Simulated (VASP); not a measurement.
# Ga in VASP: a series of runs, part 2 of 3

VASP 6.6.1. Earlier steps stand in the parts before.

## (4) Electric field gradients, LDA (17.56 Å³/atom)

This run uses another cell than the first one, of 17.56 Å³/atom.

File INCAR:

```
SYSTEM = Ga
ALGO = Normal
EDIFF = 1E-8
ENCUT = 520
GGA = CA
ISIF = 2
ISMEAR = -1
LASPH = .True.
LCHARG = .False.
LEFG = .True.
LREAL = .False.
LWAVE = .False.
NBANDS = 20
NELM = 100
PREC = Accurate
SIGMA = 0.08
```

File KPOINTS:

```
k-points
0
Gamma
  12 12 10
  0 0 0
```

File POSCAR:

```
Ga
1.0
    1.4203998576     -3.9820175319      0.0000000000
    1.4203998576      3.9820175319      0.0000000000
    0.0000000000      0.0000000000      3.1052879646
Ga
2
Direct
    0.8670000000      0.1330000000      0.2500000000
    0.1330000000      0.8670000000      0.7500000000
```

Potentials or basis: VASP PAW LDA potentials, release 64 (Ga_d).

Command:

```
$ cat potpaw_LDA.64/Ga_d/POTCAR > POTCAR
$ mpirun -np 1 vasp_std > vasp.out
```

OUTCAR:

```text
SYSTEM = Ga
   EDIFF = 1E-8
   ENCUT = 520
   GGA = CA
   ISIF = 2
   ISMEAR = -1
   LASPH = .True.
   LREAL = .False.
   NELM = 100
   PREC = Accurate

 ion  position               nearest neighbor table
   1  0.867  0.133  0.250-   2 2.63   2 2.63   2 2.81   2 2.81   2 2.81   2 2.81
   2  0.133  0.867  0.750-   1 2.63   1 2.63   1 2.81   1 2.81   1 2.81   1 2.81

  LATTYP: Found a base centered orthorhombic cell.
 ALAT       =     2.8407997152
 B/A-ratio  =     2.8034482759
 C/A-ratio  =     1.0931034483

  Lattice vectors:

 A1 = (   1.4203998576,  -3.9820175319,   0.0000000000)
 A2 = (   1.4203998576,   3.9820175319,   0.0000000000)
 A3 = (   0.0000000000,   0.0000000000,   3.1052879646)

Analysis of symmetry for initial positions (statically):
=====================================================================
 Subroutine PRICEL returns:
 Original cell was already a primitive cell.

 Routine SETGRP: Setting up the symmetry group for a
 base centered orthorhombic supercell.
[... 744 lines left out ...]
     1.420399858 -3.982017532  0.000000000     0.352013553 -0.125564490  0.000000000
     1.420399858  3.982017532  0.000000000     0.352013553  0.125564490  0.000000000
     0.000000000  0.000000000  3.105287965     0.000000000  0.000000000  0.322031326

 POSITION                                       TOTAL-FORCE (eV/Angst)
 -----------------------------------------------------------------------------------
      1.42040     -2.92280      0.77632         0.000000      0.214437     -0.000000
      1.42040      2.92280      2.32897         0.000000     -0.214437      0.000000
 -----------------------------------------------------------------------------------
    total drift:                                0.000000      0.000000     -0.000000

  FREE ENERGIE OF THE ION-ELECTRON SYSTEM (eV)
  ---------------------------------------------------
  free  energy   TOTEN  =        -7.1398562265 eV

  energy  without entropy=       -7.1236287827  energy(sigma->0) =       -7.13174250

 Electric field gradients (V/A^2)
---------------------------------------------------------------------
 ion       V_xx      V_yy      V_zz      V_xy      V_xz      V_yz
---------------------------------------------------------------------
   1      10.576   -28.997    18.420    -0.000     0.000    -0.000
   2      10.576   -28.997    18.420     0.000     0.000     0.000
---------------------------------------------------------------------

 Electric field gradients after diagonalization (V/A^2)
 (convention: |V_zz| > |V_xx| > |V_yy|)
----------------------------------------------------------------------
 ion       V_xx      V_yy      V_zz     asymmetry (V_yy - V_xx)/ V_zz
----------------------------------------------------------------------
   1      18.420    10.576   -28.997       0.271
   2      18.420    10.576   -28.997       0.271
----------------------------------------------------------------------

           NMR quadrupolar parameters

 Cq : quadrupolar parameter    Cq=e*Q*V_zz/h
 eta: asymmetry parameters     (V_yy - V_xx)/ V_zz
 Q  : nuclear electric quadrupole moment in mb (millibarn)
----------------------------------------------------------------------
 ion       Cq(MHz)       eta       Q (mb)
----------------------------------------------------------------------
   1      -0.070       0.271       1.000
   2      -0.070       0.271       1.000
----------------------------------------------------------------------
```

Run time: 2 min. Hardware: 1 thread of Intel Xeon Platinum 8259CL at 2.50GHz (Skylake/Cascade Lake), shared host; peak memory 0.26 GiB.

Results:

| Quantity | Value |
| --- | --- |
| Free energy | -7.1399 eV |
| Pressure | -0.5 GPa |
| Largest force | 0.214 eV/Å |
| Band gap on the k mesh | zero (bands 13 and 14 overlap by 9.80 eV) |
| Largest electric field gradient by atom | Ga -29.0 V/Å² |

Forces in eV/Å, atoms in the order of the input:
```
Ga   0.000  0.214  0.000
Ga   0.000 -0.214  0.000
```

Levels at points of the mesh, in eV from the Fermi level:
```csv
k point,band 11,band 12,band 13,band 14,band 15,band 16
"(0.00, 0.00, 0.00)",-11.77,-2.48,-1.53,2.91,6.83,8.09
"(0.50, 0.00, 0.00)",-6.95,-5.72,-1.94,-0.42,6.74,6.95
"(0.50, 0.50, 0.00)",-9.64,-8.98,5.26,5.94,6.04,7.45
"(0.00, 0.00, 0.50)",-7.75,-7.75,1.87,1.87,2.60,2.60
"(0.50, 0.00, 0.50)",-3.16,-3.16,-1.70,-1.70,1.86,1.86
"(0.50, 0.50, 0.50)",-5.77,-5.77,-4.54,-4.54,9.95,9.95
```

Electric field gradients, principal values (V/Å²):
```
atom   least  middle  greatest (by size)
1 Ga  10.576  18.420             -28.997
2 Ga  10.576  18.420             -28.997
```

Caveat: without QUAD_EFG the Cq values of the log hold for a quadrupole moment of 1 mb, not for the nuclei.

## (5) Electric field gradients, LDA (equal xy, yz and zx shear strains of -2 %)

File INCAR:

```
PREC = Accurate
ENCUT = 520
EDIFF = 1E-8
ISMEAR = -1
SIGMA = 0.08
LREAL = False
LASPH = True
NELM = 100
ALGO = Normal
ISIF = 2
LWAVE = False
LCHARG = False
GGA = CA
LEFG = True
NBANDS = 20
```

File KPOINTS:

```
Automatic mesh
0
Gamma
  12 12 10
```

File POSCAR:

```
Ga
1.0
    1.4906500000     -4.0795000000      0.0261500000
    1.4093500000      4.0505000000     -0.0551500000
   -0.0317000000     -0.0317000000      3.1700000000
Ga
2
Direct
    0.8670000000      0.1330000000      0.2500000000
    0.1330000000      0.8670000000      0.7500000000
```

Potentials or basis: VASP PAW LDA potentials, release 64 (Ga_d).

Command:

```
$ cat potpaw_LDA.64/Ga_d/POTCAR > POTCAR
$ mpirun -np 1 vasp_std > vasp.out
```

OUTCAR:

```text
PREC = Accurate
   ENCUT = 520
   EDIFF = 1E-8
   ISMEAR = -1
   LREAL = False
   LASPH = True
   NELM = 100
   ISIF = 2
   GGA = CA

 ion  position               nearest neighbor table
   1  0.867  0.133  0.250-   2 2.66   2 2.71   2 2.81   2 2.88   2 2.89   2 2.89
   2  0.133  0.867  0.750-   1 2.66   1 2.71   1 2.81   1 2.88   1 2.89   1 2.89

  LATTYP: Found a triclinic cell.
 ALAT       =     2.9002899855
 B/A-ratio  =     2.0732816395
 C/A-ratio  =     1.0931034483
 COS(alpha) =     0.0009430936
 COS(beta)  =     0.0198960208
 COS(gamma) =     0.7369422000

[... 767 lines left out ...]
  ---------------------------------------------------
  free  energy   TOTEN  =        -7.1080998737 eV

  energy  without entropy=       -7.0903880005  energy(sigma->0) =       -7.09924394

 Electric field gradients (V/A^2)
---------------------------------------------------------------------
 ion       V_xx      V_yy      V_zz      V_xy      V_xz      V_yz
---------------------------------------------------------------------
   1      10.579   -27.175    16.595    -1.842    -1.715    -5.062
   2      10.579   -27.175    16.595    -1.842    -1.715    -5.062
---------------------------------------------------------------------

 Electric field gradients after diagonalization (V/A^2)
 (convention: |V_zz| > |V_xx| > |V_yy|)
----------------------------------------------------------------------
 ion       V_xx      V_yy      V_zz     asymmetry (V_yy - V_xx)/ V_zz
----------------------------------------------------------------------
   1      17.500    10.359   -27.859       0.256
   2      17.500    10.359   -27.859       0.256
----------------------------------------------------------------------

           NMR quadrupolar parameters

 Cq : quadrupolar parameter    Cq=e*Q*V_zz/h
 eta: asymmetry parameters     (V_yy - V_xx)/ V_zz
 Q  : nuclear electric quadrupole moment in mb (millibarn)
----------------------------------------------------------------------
 ion       Cq(MHz)       eta       Q (mb)
----------------------------------------------------------------------
   1      -0.067       0.256       1.000
   2      -0.067       0.256       1.000
----------------------------------------------------------------------
```

OSZICAR:

```text
N       E                     dE             d eps       ncg     rms          rms(c)
DAV:   1     0.130908264535E+03    0.13091E+03   -0.13240E+04 30564   0.246E+03
DAV:   2     0.444492243701E+01   -0.12646E+03   -0.12337E+03 29804   0.384E+02
DAV:   3    -0.700875903731E+01   -0.11454E+02   -0.11395E+02 32632   0.950E+01
DAV:   4    -0.718194226738E+01   -0.17318E+00   -0.17309E+00 33068   0.129E+01
DAV:   5    -0.718482465435E+01   -0.28824E-02   -0.28823E-02 32712   0.165E+00    0.140E+00
DAV:   6    -0.712403444713E+01    0.60790E-01   -0.10219E-01 39772   0.522E+00    0.693E-01
DAV:   7    -0.710966599996E+01    0.14368E-01   -0.17691E-02 41884   0.174E+00    0.190E-01
DAV:   8    -0.710809355540E+01    0.15724E-02   -0.24473E-03 32160   0.679E-01    0.167E-02
DAV:   9    -0.710810032563E+01   -0.67702E-05   -0.87208E-05 33288   0.998E-02    0.580E-03
DAV:  10    -0.710809989300E+01    0.43263E-06   -0.57815E-06 33708   0.302E-02    0.134E-03
DAV:  11    -0.710809988020E+01    0.12797E-07   -0.41391E-07 33656   0.777E-03    0.493E-04
DAV:  12    -0.710809987375E+01    0.64547E-08   -0.55410E-08 33528   0.313E-03
   1 F= -.71080999E+01 E0= -.70992439E+01  d E =-.177119E-01
```

stdout:

```text
POSCAR found type information on POSCAR Ga
 POSCAR found :  1 types and       2 ions
 scaLAPACK will be used
 LDA part: xc-table for (Slater(with rela. corr.)+CA(PZ))
 , standard interpolation
 POSCAR, INCAR and KPOINTS ok, starting setup
 FFT: planning ... GRIDC
 FFT: planning ... GRID_SOFT
 FFT: planning ... GRID
 WAVECAR not read
 entering main loop
ion   1
     0.0000481     0.0008660     0.0195818     0.0005551    -0.0015087    -0.0781222
     0.0000628     0.0008660     0.0195818     0.0005551    -0.0015087    -0.0781223
     0.0000820     0.0008660     0.0195818     0.0005551    -0.0015087    -0.0781223
     0.0001070     0.0008660     0.0195818     0.0005551    -0.0015087    -0.0781223

     0.0000481     1.7154585     4.7400071   -13.3026443     1.5877966   -17.6002746
     0.0000628     1.7154278     4.7399285   -13.3024120     1.5877681   -17.5999871
     0.0000820     1.7153814     4.7398097   -13.3020606     1.5877249   -17.5995527
     0.0001070     1.7153115     4.7396312   -13.3015316     1.5876600   -17.5989000

ion   2
     0.0000481     0.0008660     0.0195818     0.0005551    -0.0015087    -0.0781222
     0.0000628     0.0008660     0.0195818     0.0005551    -0.0015087    -0.0781223
     0.0000820     0.0008660     0.0195818     0.0005551    -0.0015087    -0.0781223
     0.0001070     0.0008660     0.0195818     0.0005551    -0.0015087    -0.0781223

     0.0000481     1.7154585     4.7400071   -13.3026443     1.5877966   -17.6002746
     0.0000628     1.7154278     4.7399285   -13.3024120     1.5877681   -17.5999871
     0.0000820     1.7153814     4.7398097   -13.3020606     1.5877249   -17.5995527
     0.0001070     1.7153115     4.7396312   -13.3015316     1.5876600   -17.5989000
```

Run time: 11 min. Hardware: 1 thread of AMD EPYC (Zen 3), shared host; peak memory 0.46 GiB.

What came out:

```
Free energy                             : -7.1081 eV
Pressure                                : -3.7 GPa
Largest force                           : 0.183 eV/Å
Band gap on the k mesh                  : zero (bands 13 and 14 overlap by 9.24 eV)
Largest electric field gradient by atom : Ga -27.9 V/Å²
```

Forces on the atoms (eV/Å):
```
Ga  -0.007  0.182  0.013
Ga   0.007 -0.182 -0.013
```

Electric field gradients, principal values (V/Å²):
| atom | least | middle | greatest (by size) |
| --- | --- | --- | --- |
| 1 Ga | 10.359 | 17.500 | -27.859 |
| 2 Ga | 10.359 | 17.500 | -27.859 |

Caveat: the cell differs from its parent crystal (equal xy, yz and zx shear strains of -2 %); the cell stands under tension; without QUAD_EFG the Cq values of the log hold for a quadrupole moment of 1 mb, not for the nuclei.

(Continued in part 3 of 3.)
